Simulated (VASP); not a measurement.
A run of VASP 6.6.1 is set up as follows.

POSCAR

```
WC
1.0
    2.8247330213      0.0000000000      0.0000000000
   -1.4123665106      2.4462905554      0.0000000000
    0.0000000000      0.0000000000      2.8872424102
W C
1 1
Direct
    0.0000000000      0.0000000000      0.0000000000
    0.6666666667      0.3333333333      0.5000000000
```

INCAR.step1

```
SYSTEM = WC
PREC = Accurate
ENCUT = 520
ISMEAR = 0
SIGMA = 0.1
LREAL = .False.
LASPH = .True.
NELM = 60
NBANDS = 16
GGA = PE
ALGO = Normal
EDIFF = 1E-4
LWAVE = .True.
LCHARG = .False.
```

Contents of INCAR.step2:

```
SYSTEM = WC
PREC = Accurate
ENCUT = 520
EDIFF = 1E-6
ISMEAR = 0
SIGMA = 0.1
LREAL = .False.
LASPH = .True.
NELM = 60
ALGO = Normal
ISIF = 2
LWAVE = .False.
LCHARG = .False.
METAGGA = R2SCAN
LMIXTAU = .True.
NBANDS = 16
ISTART = 1
```

Contents of KPOINTS:

```
regular mesh
0
Gamma
  24 24 18
  0 0 0
```

Potentials or basis: VASP PAW PBE potentials, release 64 (W_sv, C).

Command:

```console
$ cat potpaw_PBE.64/W_sv/POTCAR potpaw_PBE.64/C/POTCAR > POTCAR
$ cp INCAR.step1 INCAR
$ mpirun -np 1 vasp_std > vasp.out
$ cp INCAR.step2 INCAR
$ mpirun -np 1 vasp_std > vasp.out
```

Question: Predict the pressure.

Answer: 19.8 GPa.

Question: Predict the band gap on the k mesh.

Answer: Zero (bands 9 and 10 overlap by 1.29 eV).

Stress tensor (GPa, compression positive):
```
31.96  0.00  0.00
 0.00 31.96  0.00
 0.00  0.00 -4.57
```

Caveat: the cell differs from its parent crystal (biaxial strain in the a-b plane: -3.0 %); the stress differs along the axes, from -5 to 32 GPa; the PAW data sets were made with another functional, which shifts forces and pressure a little; spin-orbit coupling is left out, which moves the levels of the heavy elements.

Timing: the r2SCAN single point behind this (2 atoms in its input) needed 5.8 min on one MPI rank of AMD EPYC 9R45 (Zen 5). The host was shared, so the time is rough.
